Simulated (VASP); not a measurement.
Runs of VASP 6.6.1 on CsCdCl3. The structure is that of space group Pm-3m (No. 221), or close to it. The cells are those of the table. 

```tsv
cell	gap on the mesh (eV)	pressure (GPa)
a = 4.992 Å, 5 atoms	2.70	8.4
a = 4.992, b = 4.992, c = 4.784 Å, 5 atoms	2.60	12.0
a = 4.784, b = 4.784, c = 4.992 Å, 5 atoms	2.60	16.1
a = 4.784 Å, 5 atoms	(c)	20.7
a = 5.616 Å, 5 atoms	(a)	(b)
```

Alike in all rows: task single point; level r2SCAN; potentials or basis VASP PAW PBE potentials, release 64 (Cs_sv, Cd, Cl); no spin polarisation; k mesh 6 × 6 × 6; cutoff (eV) 520; smearing gaussian 0.05 eV.

Fill in the values left out.

(a) 1.85; (b) -4.3; (c) 2.79.

Caveats: the PAW data sets were made with another functional, which shifts forces and pressure a little; spin-orbit coupling is left out, which moves the levels of the heavy elements; the cell stands under pressure (at least some runs); the stress differs along the axes, from 13 to 18 GPa (at least some runs); the cell stands under tension (at least some runs).

A k mesh can miss the band edges, and the runs leave out spin-orbit coupling on Cd, Cs.

Timing: 5 timed runs behind this (r2SCAN single point; inputs of 5 atoms) needed 2.1 to 4.2 min of wall time each (median 3.8 min), on one MPI rank of Intel Xeon Platinum 8559C (Emerald Rapids). Launch command: `mpirun -np 1 vasp_std > vasp.out`. The hosts were shared with other jobs.
